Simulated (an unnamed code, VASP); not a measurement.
**One calculation of Al2Cu, two programs**

The input INCAR:

```
SYSTEM = Al2Cu
PREC = Accurate
ENCUT = 520
EDIFF = 1E-7
ISMEAR = 0
SIGMA = 0.15
LREAL = .False.
LASPH = .True.
NELM = 60
ALGO = Fast
ISIF = 2
LWAVE = .False.
LCHARG = .False.
GGA = PS
NBANDS = 16
```

File KPOINTS:

```
regular mesh
0
Gamma
  14 14 14
  0 0 0
```

The input POSCAR:

```
Al2Cu
1.0
   -2.0246107077      2.0246107077      2.8631594530
    2.0246107077     -2.0246107077      2.8631594530
    2.0246107077      2.0246107077     -2.8631594530
Al Cu
2 1
Direct
    0.7500000000      0.2405700968      0.4905700968
    0.2500000000      0.7405700968      0.4905700968
    0.5000000000      0.5080078462      0.0080078462
```

Input for the unnamed code:

```yaml
crystal:
  lattice:
    - [-2.0246107077, 2.0246107077, 2.863159453]
    - [2.0246107077, -2.0246107077, 2.863159453]
    - [2.0246107077, 2.0246107077, -2.863159453]
  atoms:
    - { symbol: Al, position: [0.75, 0.2405700968, 0.4905700968] }
    - { symbol: Al, position: [0.25, 0.7405700968, 0.4905700968] }
    - { symbol: Cu, position: [0.5, 0.5080078462, 0.0080078462] }
basis:
  ecutwfc: 520.0
kpoints:
  mp_grid: { grid: [14, 14, 14] }
hamiltonian:
  xc: pbesol
  pseudopotentials: { kind: paw, paw: { folder: soft_1 } }
scf:
  occupations: { method: gaussian, width: 0.15 }
output:
  forces: true
  stress: true
  eigenvalues: true
```

Change from the starting cell: mode 4 frozen in at -0.027 Å and mode 5 at -0.027 Å (largest displacements).

Alike in both runs: task single point; functional PBEsol; k mesh 14 × 14 × 14; occupations gaussian, width 0.15 eV; no spin polarisation.

|  | VASP | unnamed code |
| --- | --- | --- |
| version | VASP 6.6.1 | unnamed code |
| potentials or method | VASP PAW PBE potentials, release 64 (Al, Cu) | scalar-relativistic, plane waves, PAW |
| plane-wave cutoff (eV) | 520 | 520 |
| valence electrons in the cell | 17 | 25 |

The unnamed code gave:

- gap on the k mesh at the Fermi level (eV): none
- pressure (GPa): 0.2
- traceless stress, the component that is largest in VASP (GPa): -0.23
- rms of the force components (eV/Å): 0.220

Question: What did VASP give for the same quantities?

Answer: gap on the k mesh at the Fermi level (eV): none; pressure (GPa): 0.4; traceless stress, the component that is largest in VASP (GPa): -0.23; rms of the force components (eV/Å): 0.220.

VASP's potentials were made for PBE, not for PBEsol, and the unnamed code warns of the same on its side. Atom by atom the forces differ by 0.000 eV/Å (rms over components). A gap of «none» marks a metal or a gap that the smearing closes. With one functional, cell and mesh, what is left measures potentials, basis and numerics. VASP's potentials hold 17 valence electrons a cell and the unnamed code's 25, so a difference there can come from the potentials and not from the codes.

Run times:

- unnamed code: 46 s of wall time on 2 threads of an Arm Neoverse N1, started by `dft run input.yaml --threads 2 --pin off --max-ram 4096MiB --backend cpu --events-out ev --progress --plain --runs-dir out`.

Each run was timed once on a host shared with other jobs, which can slow it. A run may also have computed things that aren't shown. The unnamed code was a development build.
